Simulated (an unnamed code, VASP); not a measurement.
# Two plane-wave programs on Li3F2

```xyz
5
Lattice="2.9528 -2.9528 0.0000 2.9528 2.9528 0.0000 -2.9528 0.0000 3.5198" Properties=species:S:1:pos:R:3 pbc="T T T"
Li    0.0000    0.0000    0.0000
Li    0.6082    0.6082    1.4940
Li    2.3445    0.6082    2.0258
F     3.5610   -0.6082    2.0258
F    -0.6082   -0.6082    1.4940
```

Alike in both runs: task relaxation of cell and atoms; functional PBE; k mesh 6 × 6 × 6; occupations gaussian, width 0.1 eV; no spin polarisation.

|  | VASP | unnamed code |
| --- | --- | --- |
| version | VASP 6.6.1 | unnamed code |
| potentials or method | VASP PAW PBE potentials, release 64 (Li_sv, F) | scalar-relativistic, plane waves, PAW |
| plane-wave cutoff (eV) | 600 | 420 |
| valence electrons in the cell | 23 | 23 |

The unnamed code gave:

- gap on the k mesh at the Fermi level, each at its own relaxed structure (eV): none
- relaxed volume (Å³/atom): 11.61
- relaxed length of the cell vector where the two differ most in proportion (Å): 3.057

**Question.** Which values does VASP return?

**Answer.** gap on the k mesh at the Fermi level, each at its own relaxed structure (eV): none; relaxed volume (Å³/atom): 15.40; relaxed length of the cell vector where the two differ most in proportion (Å): 4.159.

A gap of «none» marks a metal or a gap that the smearing closes. One of these differences is far larger than is usual between the two programs; its cause wasn't traced.

Noted on VASP's run: the cutoff is under 1.25 times that of the potentials, so the pressure is a little rough; the volume moved by over 15 %.

Time and hardware:

- unnamed code: 294 s of wall time on 1 thread of an Arm Neoverse V2, started by `dft run input.yaml --threads 1 --pin off --max-ram 2560MiB --backend cpu --events-out ev --progress --plain --runs-dir out`.

Each run was timed once on a host shared with other jobs, which can slow it. The unnamed code's time covers its whole relaxation, of 39 steps. The unnamed code was a development build. These times show the scale of the cost.
